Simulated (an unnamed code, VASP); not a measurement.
# Two plane-wave programs on CoPdO2

File INCAR:

```
PREC = Accurate
ENCUT = 520
EDIFF = 1E-6
ISMEAR = 0
SIGMA = 0.15
LREAL = False
LASPH = True
NELM = 100
ALGO = Normal
ISIF = 2
LWAVE = False
LCHARG = True
GGA = PE
LELF = True
LVHAR = True
NBANDS = 41
```

KPOINTS

```
regular mesh
0
Gamma
  12 8 6
```

POSCAR

```
CoPdO2
1.0
   -1.4310570750      2.4786635624      0.0000000000
   -4.2931712249     -2.4786635624      0.0000000000
    1.4310570750      0.8262211875      5.9455726759
Co Pd O
2 2 4
Direct
    0.5000000000      0.0000000000      0.5000000000
    0.0000000000      0.5000000000      0.5000000000
    0.5000000000      0.5000000000      0.0000000000
    0.0000000000      0.0000000000      0.0000000000
    0.5000000000      0.6128397895      0.3385193685
    0.0000000000      0.1128397895      0.3385193685
    0.5000000000      0.3871602105      0.6614806315
    0.0000000000      0.8871602105      0.6614806315
```

Input for the unnamed code:

```yaml
crystal:
  lattice:
    - [-1.431057075, 2.4786635624, 0.0]
    - [-4.2931712249, -2.4786635624, 0.0]
    - [1.431057075, 0.8262211875, 5.9455726759]
  atoms:
    - { symbol: Co, position: [0.5, 0.0, 0.5] }
    - { symbol: Co, position: [0.0, 0.5, 0.5] }
    - { symbol: Pd, position: [0.5, 0.5, 0.0] }
    - { symbol: Pd, position: [0.0, 0.0, 0.0] }
    - { symbol: O, position: [0.5, 0.6128397895, 0.3385193685] }
    - { symbol: O, position: [0.0, 0.1128397895, 0.3385193685] }
    - { symbol: O, position: [0.5, 0.3871602105, 0.6614806315] }
    - { symbol: O, position: [0.0, 0.8871602105, 0.6614806315] }
basis:
  ecutwfc: 420
kpoints:
  mp_grid: { grid: [12, 8, 6] }
hamiltonian:
  xc: pbe
scf:
  occupations: { method: gaussian, width: 0.15 }
output:
  forces: true
  stress: true
  eigenvalues: true
  write_density: true
  write_potential: true
  elf: true
  volumetric_format: npy
```

Alike in both runs: task single point; functional PBE; k mesh 12 × 8 × 6; occupations gaussian, width 0.15 eV; no spin polarisation.

|  | VASP | unnamed code |
| --- | --- | --- |
| version | VASP 6.6.1 | unnamed code |
| potentials or method | VASP PAW PBE potentials, release 64 (Co, Pd, O) | scalar-relativistic, plane waves, PAW |
| plane-wave cutoff (eV) | 520 | 420 |
| valence electrons in the cell | 62 | 94 |

|  | VASP | unnamed code | unnamed code less VASP |
| --- | --- | --- | --- |
| gap on the k mesh at the Fermi level (eV) | none | none | - |
| pressure (GPa) | 0.1 | 0.1 | +0.04 |
| traceless stress, the component that is largest in VASP (GPa) | 0.13 | 0.13 | 0.000 |
| rms of the force components (eV/Å) | 0.018 | 0.003 | -0.0144 |

Atom by atom the forces differ by 0.021 eV/Å (rms over components). A gap of «none» marks a metal or a gap that the smearing closes. VASP's potentials hold 62 valence electrons a cell and the unnamed code's 94, so a difference there can come from the potentials and not from the codes.

How long it took:

|  | unnamed code | VASP |
| --- | --- | --- |
| wall time | 8.7 s | not given |
| run on | 2 threads | 1 core |
| processor | AMD EPYC 9R45 (Zen 5) | Intel Xeon 8259CL |
| launch command | `dft run input.yaml --threads 2 --pin off --max-ram 5120MiB --backend cpu --events-out ev --progress --plain --runs-dir out` | `mpirun -np 1 vasp_std > vasp.out` |

Each time is that of a single run on a host shared with other jobs, which can slow it. A run may also have computed things that aren't shown. The unnamed code was a development build. These times show the scale of the cost.
